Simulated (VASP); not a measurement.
# BN (Cmc2_1) in VASP: settings compared, part 2 of 2

VASP 6.6.1. Earlier steps stand in the parts before.

## 3. Single point, PBEsol

INCAR reads:

```
PREC     = Accurate       # precision mode
ENCUT    = 520            # plane-wave cutoff, eV
EDIFF    = 1E-7           # SCF threshold, eV
ISMEAR   = -1             # smearing method
SIGMA    = 0.05           # smearing width, eV
LREAL    = Auto         
LASPH    = T              # aspherical terms in the spheres
NELM     = 100            # most SCF steps
ALGO     = Normal         # electronic algorithm
ISIF     = 2              # what is computed and relaxed
LWAVE    = F              # write WAVECAR
LCHARG   = F              # write CHGCAR
GGA      = PS             # functional
NBANDS   = 246            # bands
```

KPOINTS reads:

```
Automatic mesh
0
Gamma
  1 1 1
  0.5 0.5 0.5
```

POSCAR reads:

```
BN
1.0
    7.5756528571      0.0000000000      0.0000000000
    0.0000000000      8.8317983660      0.0000000000
    0.0000000000      0.0000000000      8.4120830816
B N
48 48
Direct
    0.0000000000      0.1667920000      0.0006550000
    0.0000000000      0.1667920000      0.5006550000
    0.3333330000      0.1667920000      0.0006550000
    0.3333330000      0.1667920000      0.5006550000
    0.1666670000      0.4167920000      0.0006550000
    0.1666670000      0.4167920000      0.5006550000
    0.0000000000      0.6667920000      0.0006550000
    0.0000000000      0.6667920000      0.5006550000
    0.6666670000      0.1667920000      0.0006550000
    0.6666670000      0.1667920000      0.5006550000
    0.5000000000      0.4167920000      0.0006550000
    0.5000000000      0.4167920000      0.5006550000
    0.3333330000      0.6667920000      0.0006550000
    0.3333330000      0.6667920000      0.5006550000
    0.1666670000      0.9167920000      0.0006550000
    0.1666670000      0.9167920000      0.5006550000
    0.8333330000      0.4167920000      0.0006550000
    0.8333330000      0.4167920000      0.5006550000
    0.6666670000      0.6667920000      0.0006550000
    0.6666670000      0.6667920000      0.5006550000
    0.5000000000      0.9167920000      0.0006550000
    0.5000000000      0.9167920000      0.5006550000
    0.8333330000      0.9167920000      0.0006550000
    0.8333330000      0.9167920000      0.5006550000
    0.1666670000      0.0832080000      0.2506550000
    0.1666670000      0.0832080000      0.7506550000
    0.0000000000      0.3332080000      0.2506550000
    0.0000000000      0.3332080000      0.7506550000
    0.5000000000      0.0832080000      0.2506550000
    0.5000000000      0.0832080000      0.7506550000
    0.3333330000      0.3332080000      0.2506550000
    0.3333330000      0.3332080000      0.7506550000
    0.1666670000      0.5832080000      0.2506550000
    0.1666670000      0.5832080000      0.7506550000
    0.0000000000      0.8332080000      0.2506550000
    0.0000000000      0.8332080000      0.7506550000
    0.8333330000      0.0832080000      0.2506550000
    0.8333330000      0.0832080000      0.7506550000
    0.6666670000      0.3332080000      0.2506550000
    0.6666670000      0.3332080000      0.7506550000
    0.5000000000      0.5832080000      0.2506550000
    0.5000000000      0.5832080000      0.7506550000
    0.3333330000      0.8332080000      0.2506550000
    0.3333330000      0.8332080000      0.7506550000
    0.8333330000      0.5832080000      0.2506550000
    0.8333330000      0.5832080000      0.7506550000
    0.6666670000      0.8332080000      0.2506550000
    0.6666670000      0.8332080000      0.7506550000
    0.0000000000      0.1671210000      0.1873450000
    0.0000000000      0.1671210000      0.6873450000
    0.3333330000      0.1671210000      0.1873450000
    0.3333330000      0.1671210000      0.6873450000
    0.1666670000      0.4171210000      0.1873450000
    0.1666670000      0.4171210000      0.6873450000
    0.0000000000      0.6671210000      0.1873450000
    0.0000000000      0.6671210000      0.6873450000
    0.6666670000      0.1671210000      0.1873450000
    0.6666670000      0.1671210000      0.6873450000
    0.5000000000      0.4171210000      0.1873450000
    0.5000000000      0.4171210000      0.6873450000
    0.3333330000      0.6671210000      0.1873450000
    0.3333330000      0.6671210000      0.6873450000
    0.1666670000      0.9171210000      0.1873450000
    0.1666670000      0.9171210000      0.6873450000
    0.8333330000      0.4171210000      0.1873450000
    0.8333330000      0.4171210000      0.6873450000
    0.6666670000      0.6671210000      0.1873450000
    0.6666670000      0.6671210000      0.6873450000
    0.5000000000      0.9171210000      0.1873450000
    0.5000000000      0.9171210000      0.6873450000
    0.8333330000      0.9171210000      0.1873450000
    0.8333330000      0.9171210000      0.6873450000
    0.1666670000      0.0828790000      0.4373450000
    0.1666670000      0.0828790000      0.9373450000
    0.0000000000      0.3328790000      0.4373450000
    0.0000000000      0.3328790000      0.9373450000
    0.5000000000      0.0828790000      0.4373450000
    0.5000000000      0.0828790000      0.9373450000
    0.3333330000      0.3328790000      0.4373450000
    0.3333330000      0.3328790000      0.9373450000
    0.1666670000      0.5828790000      0.4373450000
    0.1666670000      0.5828790000      0.9373450000
    0.0000000000      0.8328790000      0.4373450000
    0.0000000000      0.8328790000      0.9373450000
    0.8333330000      0.0828790000      0.4373450000
    0.8333330000      0.0828790000      0.9373450000
    0.6666670000      0.3328790000      0.4373450000
    0.6666670000      0.3328790000      0.9373450000
    0.5000000000      0.5828790000      0.4373450000
    0.5000000000      0.5828790000      0.9373450000
    0.3333330000      0.8328790000      0.4373450000
    0.3333330000      0.8328790000      0.9373450000
    0.8333330000      0.5828790000      0.4373450000
    0.8333330000      0.5828790000      0.9373450000
    0.6666670000      0.8328790000      0.4373450000
    0.6666670000      0.8328790000      0.9373450000
```

Potentials or basis: VASP PAW PBE potentials, release 64 (B, N).

Started as:

```
> cat potpaw_PBE.64/B/POTCAR potpaw_PBE.64/N/POTCAR > POTCAR
> mpirun -np 1 vasp_std > vasp.out
```

It took 4.1 min on 1 thread of Intel Xeon Platinum 8488C (Sapphire Rapids), shared host; peak memory 0.57 GiB.

The run converged. Its results:

- Free energy: -882.4161 eV
- Pressure: 0.6 GPa
- Largest force: 0.005 eV/Å
- Band gap on the k mesh: 8.37 eV

Forces on the atoms (eV/Å):
```
B    0.000 -0.003  0.002
B    0.000 -0.003  0.002
B    0.000 -0.003  0.002
B    0.000 -0.003  0.002
B    0.000 -0.003  0.002
B    0.000 -0.003  0.002
B    0.000 -0.003  0.002
B    0.000 -0.003  0.002
B    0.000 -0.003  0.002
B    0.000 -0.003  0.002
B    0.000 -0.003  0.002
B    0.000 -0.003  0.002
B    0.000 -0.003  0.002
B    0.000 -0.003  0.002
B    0.000 -0.003  0.002
B    0.000 -0.003  0.002
B    0.000 -0.003  0.002
B    0.000 -0.003  0.002
B    0.000 -0.003  0.002
B    0.000 -0.003  0.002
B    0.000 -0.003  0.002
B    0.000 -0.003  0.002
B    0.000 -0.003  0.002
B    0.000 -0.003  0.002
B    0.000  0.003  0.002
B    0.000  0.003  0.002
B    0.000  0.003  0.002
B    0.000  0.003  0.002
B    0.000  0.003  0.002
B    0.000  0.003  0.002
B    0.000  0.003  0.002
B    0.000  0.003  0.002
B    0.000  0.003  0.002
B    0.000  0.003  0.002
B    0.000  0.003  0.002
B    0.000  0.003  0.002
B    0.000  0.003  0.002
B    0.000  0.003  0.002
B    0.000  0.003  0.002
B    0.000  0.003  0.002
B    0.000  0.003  0.002
B    0.000  0.003  0.002
B    0.000  0.003  0.002
B    0.000  0.003  0.002
B    0.000  0.003  0.002
B    0.000  0.003  0.002
B    0.000  0.003  0.002
B    0.000  0.003  0.002
N    0.000 -0.004 -0.002
N    0.000 -0.004 -0.002
N    0.000 -0.004 -0.002
N    0.000 -0.004 -0.002
N    0.000 -0.004 -0.002
N    0.000 -0.004 -0.002
N    0.000 -0.004 -0.002
N    0.000 -0.004 -0.002
N    0.000 -0.004 -0.002
N    0.000 -0.004 -0.002
N    0.000 -0.004 -0.002
N    0.000 -0.004 -0.002
N    0.000 -0.004 -0.002
N    0.000 -0.004 -0.002
N    0.000 -0.004 -0.002
N    0.000 -0.004 -0.002
N    0.000 -0.004 -0.002
N    0.000 -0.004 -0.002
N    0.000 -0.004 -0.002
N    0.000 -0.004 -0.002
N    0.000 -0.004 -0.002
N    0.000 -0.004 -0.002
N    0.000 -0.004 -0.002
N    0.000 -0.004 -0.002
N    0.000  0.004 -0.002
N    0.000  0.004 -0.002
N    0.000  0.004 -0.002
N    0.000  0.004 -0.002
N    0.000  0.004 -0.002
N    0.000  0.004 -0.002
N    0.000  0.004 -0.002
N    0.000  0.004 -0.002
N    0.000  0.004 -0.002
N    0.000  0.004 -0.002
N    0.000  0.004 -0.002
N    0.000  0.004 -0.002
N    0.000  0.004 -0.002
N    0.000  0.004 -0.002
N    0.000  0.004 -0.002
N    0.000  0.004 -0.002
N    0.000  0.004 -0.002
N    0.000  0.004 -0.002
N    0.000  0.004 -0.002
N    0.000  0.004 -0.002
N    0.000  0.004 -0.002
N    0.000  0.004 -0.002
N    0.000  0.004 -0.002
N    0.000  0.004 -0.002
```

Stress tensor (GPa, compression positive):
```
0.63 0.00 0.00
0.00 0.60 0.00
0.00 0.00 0.52
```

Levels at points of the mesh, in eV from the valence-band top:
| k point | band 190 | band 191 | band 192 | band 193 | band 194 | band 195 |
| --- | --- | --- | --- | --- | --- | --- |
| (0.50, 0.50, 0.50) | 0.00 | 0.00 | 0.00 | 8.37 | 8.37 | 8.37 |

Caveat: the k points lie up to 0.83 Å⁻¹ apart; the PAW data sets were made with another functional, which shifts forces and pressure a little; a shifted mesh leaves out Γ, where band edges can lie.
